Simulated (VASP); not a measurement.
Write the native input for VASP 6.6.1 that does the following.

- Task: relaxation of cell and atoms
- Functional: PBE
- Potentials or basis: VASP PAW PBE potentials, release 64 (Ti_sv, Pb_d, O)
- Cutoff: 600 eV
- k mesh: 6 × 6 × 6
- Occupations: gaussian, width 0.1 eV
- Spin: no spin polarisation
- Dipole correction: no
- Further INCAR settings: ALGO = Normal; EDIFF = 1e-06; IBRION = 2; EDIFFG = -0.01; NSW = 100; ISIF = 3

The structure of Ti3Pb2O2 lies in POSCAR:

```
Ti3Pb2O2
1.0
    2.9539910649      1.7054875365      4.8001172161
   -2.9539910649      1.7054875365      4.8001172161
    0.0000000000     -3.4109750730      4.8001172161
Ti Pb O
3 2 2
Direct
    0.5000000000      0.0000000000      0.0000000000
    0.0000000000      0.0000000000      0.5000000000
    0.0000000000      0.5000000000      0.0000000000
    0.0000000000      0.0000000000      0.0000000000
    0.5000000000      0.5000000000      0.5000000000
    0.7674513179      0.7674513179      0.7674513179
    0.2325486821      0.2325486821      0.2325486821
```

The cell was generated, and may not be a known phase.

The input as run:

INCAR

```
SYSTEM = Ti3Pb2O2
ALGO = Normal
EDIFF = 1E-6
EDIFFG = -0.01
ENCUT = 600
GGA = PE
IBRION = 2
ISIF = 3
ISMEAR = 0
LASPH = .True.
LCHARG = .False.
LREAL = .False.
LWAVE = .False.
NELM = 100
NSW = 100
PREC = Accurate
SIGMA = 0.1
```

KPOINTS

```
k-points
0
Gamma
  6 6 6
  0 0 0
```

Potentials or basis: VASP PAW PBE potentials, release 64 (Ti_sv, Pb_d, O).

Run with:

```bash
$ cat potpaw_PBE.64/Ti_sv/POTCAR potpaw_PBE.64/Pb_d/POTCAR potpaw_PBE.64/O/POTCAR > POTCAR
$ mpirun -np 1 vasp_std > vasp.out
```

It gave:

```json
{
 "Relaxed volume": "20.91 Å³/atom",
 "Relaxed cell": "a = 5.914 Å, b = 5.914 Å, c = 5.914 Å, α = 60.04°, β = 60.04°, γ = 60.04°",
 "Space group after relaxing (to 0.1 Å)": "R-3m (No. 166)",
 "Energy gained by relaxing": "0.2 meV/atom",
 "Ionic steps": "5",
 "Pressure after relaxing": "0.0 GPa",
 "Band gap on the k mesh": "zero (bands 38 and 39 overlap by 0.78 eV)"
}
```

Caveat: spin-orbit coupling is left out, which moves the levels of the heavy elements.

Wall time 10 min on 1 thread of Intel(R) Xeon(R) 6975P-C (Granite Rapids) (shared host), peak memory 0.49 GiB.
